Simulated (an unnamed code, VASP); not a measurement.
GeI in VASP and in the unnamed code

File INCAR:

```
SYSTEM = GeI
PREC     = Accurate       ! precision mode
ENCUT    = 600            ! plane-wave cutoff, eV
EDIFF    = 1E-6           ! SCF threshold, eV
ISMEAR   = 0              ! smearing method
SIGMA    = 0.1            ! smearing width, eV
LREAL    = .FALSE.        ! projectors in reciprocal space
LASPH    = .TRUE.         ! aspherical terms in the spheres
NELM     = 60             ! most SCF steps
ALGO     = Normal         ! electronic algorithm
ISIF     = 3              ! what is computed and relaxed
LWAVE    = .FALSE.        ! write WAVECAR
LCHARG   = .FALSE.        ! write CHGCAR
GGA      = PE             ! functional
IBRION   = 2              ! ionic algorithm
NSW      = 90             ! ionic steps
EDIFFG   = -0.04          ! ionic threshold
```

KPOINTS

```
Automatic mesh
0
G
  4 4 6
  0 0 0
```

The input POSCAR:

```
GeI
1.0
    4.4996046100      0.0000000000      0.0000000000
    0.0000000000      4.4996046100      0.0000000000
    0.0000000000      0.0000000000      3.6304273000
Ge I
1 1
Direct
    0.0000000000      0.0000000000      0.0000000000
    0.5000000000      0.5000000000      0.5000000000
```

Input for the unnamed code:

```yaml
crystal:
  lattice:
    - [4.49960461, 0.0, 0.0]
    - [0.0, 4.49960461, 0.0]
    - [0.0, 0.0, 3.6304273]
  atoms:
    - { symbol: Ge, position: [0.0, 0.0, 0.0] }
    - { symbol: I, position: [0.5, 0.5, 0.5] }
basis:
  ecutwfc: 420
kpoints:
  mp_grid: { grid: [4, 4, 6] }
hamiltonian:
  xc: pbe
scf:
  occupations: { method: gaussian, width: 0.1 }
  lower_state_search: "off"
output:
  forces: true
  stress: true
  eigenvalues: true
relax:
  adjacent_minimum: "off"
  f_tol: 0.04
  max_steps: 70
  cell: { stress_tol: 0.4 }
```

Alike in both runs: task relaxation of cell and atoms; functional PBE; k mesh 4 × 4 × 6; occupations gaussian, width 0.1 eV; no spin polarisation.

|  | VASP | unnamed code |
| --- | --- | --- |
| version | VASP 6.6.1 | unnamed code |
| potentials or method | VASP PAW PBE potentials, release 64 (Ge_d, I), cutoff 600 eV | scalar-relativistic, plane waves, PAW |
| valence electrons in the cell | 21 | 31 |

```csv
,VASP,unnamed code,unnamed code less VASP
"gap on the k mesh at the Fermi level, each at its own relaxed structure (eV)",none,none,-
relaxed volume (Å³/atom),27.01,26.92,-0.091
relaxed cell length with the largest relative difference (Å),3.777,3.763,-0.0139
```

A gap of «none» marks a metal or a gap that the smearing closes. VASP's potentials hold 21 valence electrons a cell and the unnamed code's 31, so a difference there can come from the potentials and not from the codes.

Neither program's run includes spin-orbit coupling. Noted on VASP's run: the volume moved by over 15 %.

Time and hardware:

|  | VASP | unnamed code |
| --- | --- | --- |
| wall time | not given | 9.2 s |
| run on | 1 core | 1 thread |
| processor | AMD EPYC 7R13 (Zen 3) | Intel Xeon Platinum 8581C (Emerald Rapids) |
| launch command | `mpirun -np 1 vasp_std > vasp.out` | `dft run input.yaml --threads 1 --pin off --max-ram 2048MiB --backend cpu --events-out ev --progress --plain --runs-dir out` |

Each run was timed once on a host shared with other jobs, which can slow it. The unnamed code's time covers its whole relaxation, of 7 steps. The unnamed code was a development build.
